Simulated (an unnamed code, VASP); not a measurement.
# One calculation of Mg, two programs

```
Mg
1.0
     0.00000    2.94686    2.94686
     2.94686    0.00000    2.94686
     2.94686    2.94686    0.00000
Mg
2
Direct
  0.50000 0.50000 0.50000
  0.75000 0.75000 0.75000
```

Alike in both runs: task relaxation of cell and atoms; functional PBEsol; k mesh 6 × 6 × 6; occupations gaussian, width 0.1 eV; no spin polarisation.

```csv
,VASP,unnamed code
version,VASP 6.6.1,unnamed code
potentials or method,"VASP PAW PBE potentials, release 64 (Mg_sv), cutoff 750 eV","scalar-relativistic, plane waves, PAW"
valence electrons in the cell,20,20
```

VASP gave:

```
gap on the k mesh at the Fermi level, each at its own relaxed structure (eV) : none
relaxed volume (Å³/atom)                                                     : 38.90
relaxed cell length with the largest relative difference (Å)                 : 4.792
```

Problem. Estimate the unnamed code's values.

Solution. gap on the k mesh at the Fermi level, each at its own relaxed structure (eV): none; relaxed volume (Å³/atom): 38.59; relaxed cell length with the largest relative difference (Å): 4.779.

VASP's potentials were made for PBE, not for PBEsol. A gap of «none» marks a metal or a gap that the smearing closes.

Noted on VASP's run: the volume moved by over 15 %.
